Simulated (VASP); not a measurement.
Here is a VASP 6.6.1 calculation.

File INCAR:

```
SYSTEM = H2O
PREC = Accurate ; ENCUT = 520
EDIFF = 1E-7 ; ISMEAR = 0
SIGMA = 0.1 ; LREAL = .FALSE.
LASPH = .TRUE. ; NELM = 60
ALGO = Normal ; ISIF = 2
LWAVE = .FALSE. ; LCHARG = .TRUE.
LDIPOL = .TRUE. ; IDIPOL = 3
DIPOL = 0.5 0.5 0.663 ; GGA = PE
IVDW = 12 ; LELF = .TRUE.
LVHAR = .TRUE. ; LVACPOTAV = .TRUE.
NBANDS = 11
```

The input KPOINTS:

```
Automatic mesh
0
G
  3 3 1
  0 0 0
```

Contents of POSCAR:

```
H2O
1.0
    9.0651812798      0.0000000000      0.0000000000
   -4.5325906399      8.2023281398      0.0000000000
    0.0000000000      0.0000000000     23.8924415716
O H
1 2
Direct
    1.2017224714      0.8241222846      0.6683728480
    1.1319978795      0.7092865502      0.6586254099
    1.1274028677      0.8706672685      0.6618549998
```

Potentials or basis: VASP PAW PBE potentials, release 64 (O, H).

Command:

```console
$ cat potpaw_PBE.64/O/POTCAR potpaw_PBE.64/H/POTCAR > POTCAR
$ mpirun -np 1 vasp_std > vasp.out
```

**Question.** What does it give for the gap between the frontier levels?

**Answer.** 6.09 eV, direct.

**Question.** Predict the dispersion energy per atom.

**Answer.** -0.003 eV.

Forces on the atoms (eV/Å):
```
O   -0.240 -0.162 -0.123
H    0.065  0.193  0.070
H    0.175 -0.030  0.053
```

Time and hardware: a run of the PBE+D3(BJ) single point behind this (3 atoms in its input) took 3.4 min of wall time on one MPI rank of Intel Xeon 6975P-C (Granite Rapids). The host was shared, so the time is rough.
